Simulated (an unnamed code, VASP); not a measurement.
One calculation of MgSe, two programs

```
Mg Se
1.0
     0.00000    2.95500    2.95500
     2.95500    0.00000    2.95500
     2.95500    2.95500    0.00000
Mg Se
1 1
Cartesian
  0.0000 0.0000 0.0000
  1.4775 1.4775 1.4775
```

Alike in both runs: functional PBEsol; k mesh 8 × 8 × 8; occupations gaussian, width 0.02 eV; no spin polarisation.

The unnamed code relaxed the structure, and its values are those at the end. VASP's run is a single point on that final structure, the one shown.

|  | VASP | unnamed code |
| --- | --- | --- |
| version | VASP 6.6.1 | unnamed code |
| potentials or method | VASP PAW PBE potentials, release 64 (Mg, Se) | scalar-relativistic, plane waves, PAW |
| plane-wave cutoff (eV) | 600 | 420 |
| valence electrons in the cell | 8 | 26 |

```tsv
	VASP	unnamed code	unnamed code less VASP
gap on the k mesh at the Fermi level (eV)	2.58	2.58	-0.003
least direct gap on the mesh (eV)	2.58	2.58	-0.003
pressure (GPa)	0.7	0.7	-0.01
```

VASP's potentials were made for PBE, not for PBEsol, and the unnamed code warns of the same on its side. VASP's potentials hold 8 valence electrons a cell and the unnamed code's 26, so a difference there can come from the potentials and not from the codes. The unnamed code's warnings: stress scf threshold loose.

Time and hardware:

|  | unnamed code | VASP |
| --- | --- | --- |
| wall time | 1.1 s | not given |
| run on | 2 threads | 1 core |
| processor | Intel Xeon 6975P-C (Granite Rapids) | Intel Xeon 8259CL |
| launch command | `dft run input.yaml --threads 2 --pin off --max-ram 5120MiB --backend cpu --events-out ev --progress --plain --runs-dir out` | `mpirun -np 1 vasp_std > vasp.out` |

Each run was timed once on a host shared with other jobs, which can slow it. The unnamed code's time covers its whole relaxation. The unnamed code was a development build.
